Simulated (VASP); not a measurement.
# SiB5C (P6/mmm) in VASP: a series of runs

The runs below take SiB5C through relaxation of cell and atoms, with PBE.

Everything below comes from runs of VASP 6.6.1. Logs are shortened: lines on timing, memory, paths and dates and some standing lists are left out, and cuts for length are marked.

### 1 The cell of the first run

It takes space group P6/mmm (No. 191, hexagonal). Conventional cell: a = 3.872 Å, b = 3.872 Å, c = 6.113 Å, α = 90.00°, β = 90.00°, γ = 120.00°. Si (site symmetry 6/mmm) has 6 B at 2.24 Å and 2 C at 3.06 Å within 3.1 Å. Within 3.0 Å of B (site symmetry -6m2) lie 3 B at 2.24 Å and 3 Si at 2.24 Å. B (site symmetry mmm) has 4 B at 1.94 Å and 2 C at 1.94 Å within 2.6 Å. C (site symmetry 6/mmm) has 6 B at 1.94 Å within 2.6 Å.

The cell was generated, and may not be a known phase.

### 2 Relaxation of cell and atoms, PBE

INCAR reads:

```
SYSTEM = SiB5C
PREC = Accurate ; ENCUT = 600
EDIFF = 1E-7 ; ISMEAR = 0
SIGMA = 0.2 ; LREAL = .False.
LASPH = .True. ; NELM = 120
ALGO = Normal ; ISIF = 3
LWAVE = .False. ; LCHARG = .False.
GGA = PE ; IBRION = 2
NSW = 36 ; EDIFFG = -0.08
GGA_COMPAT = .False. ; NELMIN = 4
```

KPOINTS reads:

```
regular mesh
0
Gamma
  5 5 3
  0 0 0
```

POSCAR reads:

```
SiB5C
1.0
    3.8720267400      0.0000000000      0.0000000000
   -1.9360133700      3.3532735200      0.0000000000
    0.0000000000      0.0000000000      6.1131500400
Si B C
1 5 1
Direct
    0.0000000000      0.0000000000      0.0000000000
    0.3333333300      0.6666666700      0.0000000000
    0.6666666700      0.3333333300      0.0000000000
    0.5000000000      0.0000000000      0.5000000000
    0.0000000000      0.5000000000      0.5000000000
    0.5000000000      0.5000000000      0.5000000000
    0.0000000000      0.0000000000      0.5000000000
```

Potentials or basis: VASP PAW PBE potentials, release 64 (Si, B, C).

The run is started by

```console
cat potpaw_PBE.64/Si/POTCAR potpaw_PBE.64/B/POTCAR potpaw_PBE.64/C/POTCAR > POTCAR
mpirun -np 1 vasp_std > vasp.out
```

OUTCAR:

```text
SYSTEM = SiB5C
   PREC = Accurate
   ENCUT = 600
   EDIFF = 1E-7
   ISMEAR = 0
   LREAL = .False.
   LASPH = .True.
   NELM = 120
   ISIF = 3
   GGA = PE
   IBRION = 2
   NSW = 36
   EDIFFG = -0.08
   NELMIN = 4

 ion  position               nearest neighbor table
   1  0.000  0.000  0.000-   2 2.24   3 2.24   2 2.24   3 2.24   3 2.24   2 2.24
   2  0.333  0.667  0.000-   1 2.24   1 2.24   1 2.24
   3  0.667  0.333  0.000-   1 2.24   1 2.24   1 2.24
   4  0.500  0.000  0.500-   5 1.94   6 1.94   6 1.94   5 1.94   7 1.94   7 1.94
   5  0.000  0.500  0.500-   4 1.94   7 1.94   7 1.94   4 1.94   6 1.94   6 1.94
   6  0.500  0.500  0.500-   4 1.94   7 1.94   4 1.94   7 1.94   5 1.94   5 1.94
   7  0.000  0.000  0.500-   5 1.94   6 1.94   5 1.94   6 1.94   4 1.94   4 1.94

  LATTYP: Found a hexagonal cell.
 ALAT       =     3.8720267400
 C/A-ratio  =     1.5787985080

  Lattice vectors:

 A1 = (   3.8720267400,   0.0000000000,   0.0000000000)
 A2 = (  -1.9360133700,   3.3532735200,   0.0000000000)
 A3 = (   0.0000000000,   0.0000000000,   6.1131500400)

Analysis of symmetry for initial positions (statically):
=====================================================================
 Subroutine PRICEL returns:
 Original cell was already a primitive cell.

 Routine SETGRP: Setting up the symmetry group for a
 hexagonal supercell.

 Subroutine GETGRP returns: Found 24 space group operations
 (whereof 24 operations were pure point group operations)
 out of a pool of 24 trial point group operations.

The static configuration has the point symmetry D_6h.

Analysis of symmetry for dynamics (positions and initial velocities):
=====================================================================
 Subroutine PRICEL returns:
 Original cell was already a primitive cell.

 Routine SETGRP: Setting up the symmetry group for a
 hexagonal supercell.

 Subroutine GETGRP returns: Found 24 space group operations
 (whereof 24 operations were pure point group operations)
 out of a pool of 24 trial point group operations.

The dynamic configuration has the point symmetry D_6h.

 Subroutine INISYM returns: Found 24 space group operations
 (whereof 24 operations are pure point group operations),
 and found     1 'primitive' translations

----------------------------------------------------------------------------------------

                                     Primitive cell

  volume of cell :      79.3729

  direct lattice vectors                    reciprocal lattice vectors
     3.872026740  0.000000000  0.000000000     0.258262679  0.149108027  0.000000000
    -1.936013370  3.353273520  0.000000000     0.000000000  0.298216055  0.000000000
     0.000000000  0.000000000  6.113150040     0.000000000  0.000000000  0.163581786

  length of vectors
     3.872026740  3.872026739  6.113150040     0.298216055  0.298216055  0.163581786

  position of ions in fractional coordinates (direct lattice)
     0.000000000  0.000000000  0.000000000
     0.333333330  0.666666670  0.000000000
     0.666666670  0.333333330  0.000000000
     0.500000000  0.000000000  0.500000000
     0.000000000  0.500000000  0.500000000
     0.500000000  0.500000000  0.500000000
     0.000000000  0.000000000  0.500000000

  ion indices of the primitive-cell ions
   primitive index   ion index
                 1           1
                 2           2
                 3           3
                 4           4
                 5           5
                 6           6
                 7           7

----------------------------------------------------------------------------------------

 KPOINTS: regular mesh

Automatic generation of k-mesh.
 Grid dimensions read from file:
 generate k-points for:    5    5    3

 Generating k-lattice:

  Cartesian coordinates                     Fractional coordinates (reciprocal lattice)
     0.051652536  0.029821605  0.000000000     0.200000000  0.000000000  0.000000000
     0.000000000  0.059643211  0.000000000     0.000000000  0.200000000  0.000000000
     0.000000000  0.000000000  0.054527262     0.000000000  0.000000000  0.333333333

  Length of vectors
     0.059643211  0.059643211  0.054527262

  Shift w.r.t. Gamma in fractional coordinates (k-lattice)
     0.000000000  0.000000000  0.000000000

 Subroutine IBZKPT returns following result:
 ===========================================

 Found     10 irreducible k-points:

 Following reciprocal coordinates:
            Coordinates               Weight
  0.000000  0.000000  0.000000      1.000000
  0.200000 -0.000000  0.000000      6.000000
  0.400000 -0.000000  0.000000      6.000000
  0.200000  0.200000  0.000000      6.000000
  0.400000  0.200000  0.000000      6.000000
  0.000000  0.000000  0.333333      2.000000
  0.200000 -0.000000  0.333333     12.000000
  0.400000 -0.000000  0.333333     12.000000
  0.200000  0.200000  0.333333     12.000000
  0.400000  0.200000  0.333333     12.000000
   k-points           NKPTS =     10   k-points in BZ     NKDIM =     10   number of bands    NBANDS=     15
   number of dos      NEDOS =    301   number of ions     NIONS =      7
   total plane-waves  NPLWV =  51200
   dimension x,y,z NGX =    32 NGY =   32 NGZ =   50
   dimension x,y,z NGXF=    64 NGYF=   64 NGZF=  100
   ions per type =               1   5   1
   NGX,Y,Z   is equivalent  to a cutoff of  13.74, 13.74, 13.60 a.u.
   NGXF,Y,Z  is equivalent  to a cutoff of  27.48, 27.48, 27.19 a.u.
 SYSTEM =  SiB5C
   PREC   = accura    normal or accurate (medium, high low for compatibility)
   ISTART =      0    job   : 0-new  1-cont  2-samecut
   ICHARG =      2    charge: 1-file 2-atom 10-const
   ISPIN  =      1    spin polarized calculation?
   LNONCOLLINEAR =      F non collinear calculations
   LSORBIT =      F    spin-orbit coupling
   LASPH  =      T    aspherical Exc in radial PAW
   ENCUT  =  600.0 eV  44.10 Ry    6.64 a.u.   7.73  7.73 12.21*2*pi/ulx,y,z
   NELM   =    120;   NELMIN=  4; NELMDL= -5     # of ELM steps
   EDIFF  = 0.1E-06   stopping-criterion for ELM
   LREAL  =      F    real-space projection
   EDIFFG = -.8E-01   stopping-criterion for IOM
   NSW    =     36    number of steps for IOM
   IBRION =      2    ionic relax: 0-MD 1-quasi-New 2-CG
   NFREE  =      1    steps in history (QN), initial steepest desc. (CG)
   ISIF   =      3    stress and relaxation
   ISYM   =      2    0-nonsym 1-usesym 2-fastsym
   POTIM  = 0.5000    time-step for ionic-motion
   TEBEG  =    0.0;   TEEND  =   0.0 temperature during run
   PSTRESS=    0.0 pullay stress
   NELECT =      23.0000    total number of electrons
   NUPDOWN=      -1.0000    fix difference up-down
   EMIN   =  10.00;   EMAX   =-10.00  energy-range for DOS
   EFERMI =   0.00;   METHOD = LEGACY
   ISMEAR =     0;   SIGMA  =   0.20  broadening in eV -4-tet -1-fermi 0-gaus
   EFERMI_NEDOS =   21; number of points for ismear=-14 and -15
   IALGO  =     38    algorithm
   IMIX   =      4    mixing-type and parameters
     AMIX     =   0.40;   BMIX     =  1.00
     AMIX_MAG =   1.60;   BMIX_MAG =  1.00
  volume/ion in A,a.u.               =      11.34        76.52
  Fermi-wavevector in a.u.,A,eV,Ry     =   1.083328  2.047193 15.967792  1.173600
  Thomas-Fermi vector in A             =   2.219391
   LORBIT       =      0    0 simple, 1 ext, 2 COOP (PROOUT), +10 PAW based schemes
   GGA     = PE    functional components
   LHFCALC =     F    Hartree Fock is set to
   AEXX    =    0.0000 exact exchange contribution
   IVDW    =     0    specifies the selected vdW correction
   LEPSILON=     F    determine dielectric tensor
   LRPA    =     F    only Hartree local field effects (RPA)
 conjugate gradient relaxation of ions
 non-spin polarized calculation
 Gauss-broadening in eV      SIGMA  =   0.20
  energy-cutoff  :      600.00
  volume of cell :       79.37
 maximum number of plane-waves:      2675
 NGX is ok and might be reduce to    32

--------------------------------------- Ionic step        1  -------------------------------------------

 number of electron      23.0000000 magnetization

 Free energy of the ion-electron system (eV)
  ---------------------------------------------------
  ext. energy  EPLUGINS =         0.00000000
  ---------------------------------------------------
  free energy    TOTEN  =       -35.62943532 eV

  energy without entropy =      -35.51624732  energy(sigma->0) =      -35.57284132

------------------------ aborting loop because EDIFF is reached ----------------------------------------

  FORCE on cell =-STRESS in cart. coord.  units (eV):
  Direction    XX          YY          ZZ          XY          YZ          ZX
  --------------------------------------------------------------------------------------
  -------------------------------------------------------------------------------------
  Total      -20.4147580    -20.4147580     -2.7047102      0.0000000      0.0000000     -0.0000000
  in kB     -412.0808529   -412.0808526    -54.5957627      0.0000000      0.0000000     -0.0000000
  external PRESSURE =    -292.9191561 kB  Pullay stress =       0.0000000 kB
[... 313 lines left out ...]
  energy  without entropy=      -38.4902711584  energy(sigma->0) =      -38.50770894

--------------------------------------- Ionic step        9  -------------------------------------------

 number of electron      23.0000000 magnetization

 Free energy of the ion-electron system (eV)
  ---------------------------------------------------
  ext. energy  EPLUGINS =         0.00000000
  ---------------------------------------------------
  free energy    TOTEN  =       -38.52771766 eV

  energy without entropy =      -38.49520701  energy(sigma->0) =      -38.51146234

 E-fermi :   6.7043     XC(G=0): -10.8917

 val. band max:        6.5025094217   @ k =   0.2000   0.2000   0.0000
 cond. band min:       6.7807417246   @ k =   0.4000  -0.0000   0.3333
 fundamental gap:      0.2782323029
 Fermi energy:         6.7042791215

 k-point     1 :       0.0000    0.0000    0.0000
  band No.  band energies     occupation
      1     -10.9784      2.00000
      2      -8.2364      2.00000
      3      -2.3006      2.00000
      4      -2.3006      2.00000
      5      -1.8017      2.00000
      6      -1.2958      2.00000
      7       2.5941      2.00000
      8       2.5941      2.00000
      9       2.7803      2.00000
     10       3.7284      2.00000
     11       4.2237      2.00000
     12       4.2237      2.00000
     13       8.1764      0.00000
     14       8.1764      0.00000
     15       9.0743      0.00000
[... 194 lines left out ...]
  FREE ENERGIE OF THE ION-ELECTRON SYSTEM (eV)
  ---------------------------------------------------
  free  energy   TOTEN  =       -38.5277176630 eV

  energy  without entropy=      -38.4952070125  energy(sigma->0) =      -38.51146234

 reached required accuracy - stopping structural energy minimisation
```

Wall time 2 min (1 thread of Intel Xeon 8481C, shared host); peak memory 0.22 GiB.

What came out:

* Free energy: -38.5277 eV
* Relaxed volume: 9.39 Å³/atom
* Relaxed cell: a = 3.476 Å, b = 3.476 Å, c = 6.281 Å, α = 90.00°, β = 90.00°, γ = 120.00°
* Space group after relaxing (to 0.1 Å): P6/mmm (No. 191)
* Energy gained by relaxing: 414.0 meV/atom
* Ionic steps: 9
* Pressure after relaxing: -0.1 GPa
* Band gap on the k mesh: zero (an odd number of electrons rules out a gap without spin polarisation)

Stress tensor (GPa, compression positive):
```
-0.32  0.00  0.00
 0.00 -0.32  0.00
 0.00  0.00  0.35
```

The path:
```
step  energy change (eV)  largest force (eV/Å)  pressure (GPa)  volume (Å³)
   1              0.0000                0.0000          -29.29        79.37
   2             -2.2141                0.0000           30.39        57.52
   3             -2.8686                0.0000            1.93        62.83
   4             -2.8688                0.0000            0.43        63.20
   5             -2.8819                0.0000            0.72        63.69
   6             -2.8946                0.0000            1.45        64.75
   7             -2.8950                0.0000            1.60        64.95
   8             -2.8957                0.0000           -1.56        66.41
   9             -2.8983                0.0000           -0.10        65.71
```

Final structure:
```cif
data_structure
_symmetry_space_group_name_H-M 'P 1'
_symmetry_Int_Tables_number 1
_cell_length_a 3.4756
_cell_length_b 3.4756
_cell_length_c 6.2814
_cell_angle_alpha 90.000
_cell_angle_beta 90.000
_cell_angle_gamma 120.000
_cell_volume 65.71
loop_
_atom_site_label
_atom_site_type_symbol
_atom_site_fract_x
_atom_site_fract_y
_atom_site_fract_z
_atom_site_occupancy
Si1 Si 0.00000 0.00000 0.00000 1
B1 B 0.33333 0.66667 0.00000 1
B2 B 0.66667 0.33333 0.00000 1
B3 B 0.50000 0.00000 0.50000 1
B4 B 0.00000 0.50000 0.50000 1
B5 B 0.50000 0.50000 0.50000 1
C1 C 0.00000 0.00000 0.50000 1
```

Caveat: the k points lie up to 0.42 Å⁻¹ apart in the final cell, too coarse for converged energies and pressures of a metal; the volume moved by over 15 % at a fixed basis, so the end points are rough; an odd number of electrons without spin polarisation forces a metal; a magnetic or distorted state may lie lower.

### 3 Relaxation of cell and atoms, PBE

This run uses another cell than the first one, of 9.39 Å³/atom.

INCAR reads:

```
SYSTEM = SiB5C
PREC = Accurate ; ENCUT = 600
EDIFF = 1E-7 ; ISMEAR = 0
SIGMA = 0.2 ; LREAL = .FALSE.
LASPH = .TRUE. ; NELM = 120
ALGO = Normal ; ISIF = 3
LWAVE = .FALSE. ; LCHARG = .FALSE.
GGA = PE ; IBRION = 2
NSW = 36 ; EDIFFG = -0.08
GGA_COMPAT = .FALSE. ; NELMIN = 4
```

KPOINTS reads:

```
Automatic mesh
0
G
  4 4 5
  0 0 0
```

POSCAR reads:

```
SiB5C
1.0
    4.5936160200      0.0000000000      0.0000000000
   -2.2968080100      3.9781881700      0.0000000000
    0.0000000000      0.0000000000      3.5954354900
Si B C
1 5 1
Direct
    0.0000000000      0.0000000000      0.0000000000
    0.5000000000      0.0000000000      0.0000000000
    0.0000000000      0.5000000000      0.0000000000
    0.5000000000      0.5000000000      0.0000000000
    0.3333333300      0.6666666700      0.5000000000
    0.6666666700      0.3333333300      0.5000000000
    0.0000000000      0.0000000000      0.5000000000
```

Potentials or basis: VASP PAW PBE potentials, release 64 (Si, B, C).

The run is started by

```console
cat potpaw_PBE.64/Si/POTCAR potpaw_PBE.64/B/POTCAR potpaw_PBE.64/C/POTCAR > POTCAR
mpirun -np 1 vasp_std > vasp.out
```

Wall time 2.2 min (1 thread of Intel Xeon 8481C, shared host); peak memory 0.22 GiB.

It converged, with:

* Free energy: -36.4659 eV
* Relaxed volume: 7.63 Å³/atom
* Relaxed cell: a = 4.018 Å, b = 4.018 Å, c = 3.821 Å, α = 90.00°, β = 90.00°, γ = 120.00°
* Space group after relaxing (to 0.1 Å): P6/mmm (No. 191)
* Energy gained by relaxing: 199.8 meV/atom
* Ionic steps: 11
* Pressure after relaxing: -0.5 GPa
* Band gap on the k mesh: zero (an odd number of electrons rules out a gap without spin polarisation)

Stress tensor (GPa, compression positive):
```
-0.12  0.00  0.00
 0.00 -0.12  0.00
 0.00  0.00 -1.13
```

The path:
```
step  energy change (eV)  largest force (eV/Å)  pressure (GPa)  volume (Å³)
   1              0.0000                0.0000          -23.25        65.70
   2             -0.8542                0.0000            7.54        53.58
   3             -0.8885                0.0000            0.92        55.26
   4             -1.0576                0.0000            1.87        54.06
   5             -1.0870                0.0000            2.97        53.50
   6             -1.2229                0.0000            5.68        52.31
   7             -1.1975                0.0000           17.06        49.78
   8             -1.3244                0.0000            9.57        51.11
   9             -1.3503                0.0000           -5.22        54.90
  10             -1.3942                0.0000            1.19        53.04
  11             -1.3988                0.0000           -0.46        53.43
```

Final structure:
```xyz
7
Lattice="4.0184 0.0000 0.0000 -2.0092 3.4800 0.0000 0.0000 0.0000 3.8206" Properties=species:S:1:pos:R:3 pbc="T T T"
Si    0.0000    0.0000    0.0000
B     0.0000    3.4800    0.0000
B    -1.0046    1.7400    0.0000
B     1.0046    1.7400    0.0000
B     0.0000    2.3200    1.9103
B     2.0092    1.1600    1.9103
C     0.0000    0.0000    1.9103
```

Levels at points of the mesh, in eV from the Fermi level:
```tsv
k point	band 9	band 10	band 11	band 12	band 13	band 14	band 15
(0.00, 0.00, 0.00)	-4.96	-1.85	-0.52	-0.52	1.81	2.74	2.78
(0.50, 0.00, 0.00)	-1.86	-1.80	-1.69	0.06	0.92	1.49	2.15
```

Caveat: the k points lie up to 0.45 Å⁻¹ apart in the final cell, too coarse for converged energies and pressures of a metal; the volume moved by over 15 % at a fixed basis, so the end points are rough; the highest band is partly filled, so the run has too few bands; an odd number of electrons without spin polarisation forces a metal; a magnetic or distorted state may lie lower.

The gap in the log of VASP goes by the Fermi energy; the results here count the filled bands.